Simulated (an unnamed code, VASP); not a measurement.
# GaAs: VASP beside the unnamed code

The input POSCAR:

```
GaAs
1.0
    0.0000000000      2.8048710395      2.8502022886
    2.8048710395      0.0000000000      2.8502022886
    2.8048710395      2.8048710395      0.0000000000
Ga As
1 1
Direct
    0.0000000000      0.0000000000      0.0000000000
    0.2500000000      0.2500000000      0.2500000000
```

INCAR.step1

```
ALGO = Normal ; EDIFF = 1E-5
EDIFFG = -0.01 ; ENCUT = 500
GGA = PE ; GGA_COMPAT = False
IBRION = 2 ; ISMEAR = 0
LASPH = True ; LCHARG = False
LREAL = False ; LWAVE = True
NELM = 120 ; NELMIN = 4
NSW = 100 ; PREC = Accurate
SIGMA = 0.02
```

File INCAR.step2:

```
ALGO = Normal ; EDIFF = 1E-7
EDIFFG = -0.002 ; ENCUT = 500
GGA_COMPAT = False ; IBRION = 2
ISIF = 2 ; ISMEAR = 0
ISTART = 1 ; LASPH = True
LCHARG = False ; LMIXTAU = True
LREAL = False ; LWAVE = False
METAGGA = R2SCAN ; NELM = 120
NELMIN = 4 ; NSW = 60
PREC = Accurate ; SIGMA = 0.02
```

Contents of KPOINTS:

```
k-points
0
Gamma
  8 8 8
```

Input for the unnamed code:

```yaml
crystal:
  lattice:
    - [0.0, 2.8048710395, 2.8502022886]
    - [2.8048710395, 0.0, 2.8502022886]
    - [2.8048710395, 2.8048710395, 0.0]
  atoms:
    - { symbol: Ga, position: [0.0, 0.0, 0.0] }
    - { symbol: As, position: [0.25, 0.25, 0.25] }
basis:
  ecutwfc: 500
kpoints:
  mp_grid: { grid: [8, 8, 8] }
hamiltonian:
  xc: r2scan
scf:
  occupations: { method: gaussian, width: 0.02 }
output:
  forces: true
  stress: true
  eigenvalues: true
relax:
  adjacent_minimum: "off"
  f_tol: 0.002
  max_steps: 40
```

Change from the starting cell: strained cell.

Alike in both runs: task relaxation of the atoms; functional r2SCAN; k mesh 8 × 8 × 8; occupations gaussian, width 0.02 eV; no spin polarisation.

```csv
,VASP,unnamed code
version,VASP 6.6.1,unnamed code
potentials or method,"VASP PAW PBE potentials, release 64 (Ga_d, As)","scalar-relativistic, plane waves, PAW"
plane-wave cutoff (eV),500,500
valence electrons in the cell,18,28
```

|  | VASP | unnamed code | unnamed code less VASP |
| --- | --- | --- | --- |
| gap on the k mesh at the Fermi level, each at its own relaxed structure (eV) | 1.02 | 1.04 | +0.020 |

VASP's potentials were made for PBE, not for r2SCAN. VASP's potentials hold 18 valence electrons a cell and the unnamed code's 28, so a difference there can come from the potentials and not from the codes. The unnamed code's warnings: stress scf threshold loose.

Noted on VASP's run: the relaxation stopped at its first step, so nothing moved.

Run times:

- unnamed code: 5.6 s of wall time on 4 threads of an Intel Xeon Platinum 8259CL (Skylake/Cascade Lake), started by `dft run input.yaml --threads 4 --pin off --max-ram 8192MiB --backend cpu --events-out ev --progress --plain --runs-dir out`.

Each time is that of a single run on a host shared with other jobs, which can slow it. The unnamed code's time covers its whole relaxation. The unnamed code was a development build. These times show the scale of the cost.
